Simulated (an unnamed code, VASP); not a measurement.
**Two plane-wave programs on GaMoS2N**

```
CELL_PARAMETERS angstrom
3.15140 0.00000 0.00000
-1.57570 2.72919 0.00000
0.00000 0.00000 21.32000
ATOMIC_POSITIONS crystal
S 0.66667 0.33333 0.35720
S 0.66667 0.33333 0.50281
Mo 0.33333 0.66667 0.43003
Ga 0.33333 0.66667 0.63980
N 0.00000 0.00000 0.64146
```

Alike in both runs: task single point; functional HSE06; k mesh 6 × 6 × 1; occupations gaussian, width 0.04 eV; no spin polarisation.

|  | VASP | unnamed code |
| --- | --- | --- |
| version | VASP 6.6.1 | unnamed code |
| potentials or method | VASP PAW PBE potentials, release 64 (S, Mo_sv, Ga_d, N) | scalar-relativistic, plane waves, PAW |
| plane-wave cutoff (eV) | 520 | 420 |
| valence electrons in the cell | 44 | 44 |

```tsv
	VASP	unnamed code	unnamed code less VASP
gap on the k mesh at the Fermi level (eV)	2.03	2.00	-0.022
least direct gap on the mesh (eV)	2.03	2.00	-0.022
```

The unnamed code's warnings: vacuum below fermi, xc potential rough in thin density.

How long it took:

|  | VASP | unnamed code |
| --- | --- | --- |
| wall time | not given | 26 s |
| run on | 1 core | 2 threads |
| processor | Intel Xeon Platinum 8375C (Ice Lake) | Intel Xeon Platinum 8488C (Sapphire Rapids) |
| launch command | `mpirun -np 1 vasp_std > vasp.out` | `dft run input.yaml --threads 2 --pin off --max-ram 5120MiB --backend cpu --events-out ev --progress --plain --runs-dir out` |

Each time is that of a single run on a shared host, so it is rough. A time includes anything else that the run computed. The unnamed code was a development build. These times show the scale of the cost.
